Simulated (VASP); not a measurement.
Wanted: the native input for a VASP 6.6.1 run.

| Property | Result |
| --- | --- |
| Task | single point |
| Functional | PBE |
| Potentials or basis | VASP PAW PBE potentials, release 64 (Zn, Pt, O) |
| Cutoff | 600 eV |
| k mesh | 3 × 3 × 3 |
| Occupations | gaussian, width 0.15 eV |
| Spin | no spin polarisation |
| Dipole correction | no |
| Further INCAR settings | ALGO = Normal; EDIFF = 1e-06; NBANDS = 35 |

The structure of Zn2PtO3 lies in POSCAR:

```
Zn2PtO3
1.0
    2.5564832247      1.4759862780      3.7674753985
   -2.5564832247      1.4759862780      3.7674753985
    0.0000000000     -2.9519725559      3.7674753985
Zn Pt O
2 1 3
Direct
    0.2268882675      0.2268882675      0.2268882675
    0.7731117325      0.7731117325      0.7731117325
    0.0000000000      0.0000000000      0.0000000000
    0.5000000000      0.5000000000      0.0000000000
    0.0000000000      0.5000000000      0.5000000000
    0.5000000000      0.0000000000      0.5000000000
```

The cell was generated, and may not be a known phase.

One way to write it, as run:

INCAR

```
SYSTEM = Zn2PtO3
ALGO = Normal
EDIFF = 1E-6
ENCUT = 600
GGA = PE
GGA_COMPAT = .FALSE.
ISIF = 2
ISMEAR = 0
LASPH = .TRUE.
LCHARG = .FALSE.
LREAL = .FALSE.
LWAVE = .FALSE.
NBANDS = 35
NELM = 120
PREC = Accurate
SIGMA = 0.15
```

KPOINTS

```
k-points
0
G
  3 3 3
  0 0 0
```

Potentials or basis: VASP PAW PBE potentials, release 64 (Zn, Pt, O).

The run is started by

```sh
$ cat potpaw_PBE.64/Zn/POTCAR potpaw_PBE.64/Pt/POTCAR potpaw_PBE.64/O/POTCAR > POTCAR
$ mpirun -np 1 vasp_std > vasp.out
```

Results of the run:

```json
{
 "Pressure": "0.7 GPa",
 "Largest force": "0.188 eV/Å",
 "Band gap on the k mesh": "0.04 eV"
}
```

Caveat: the k points lie up to 0.51 Å⁻¹ apart; the smearing spreads over this small gap; spin-orbit coupling is left out, which moves the levels of the heavy elements.

Run time: 73 s on 1 thread of Intel Xeon 8481C (shared host), peak memory 0.24 GiB.
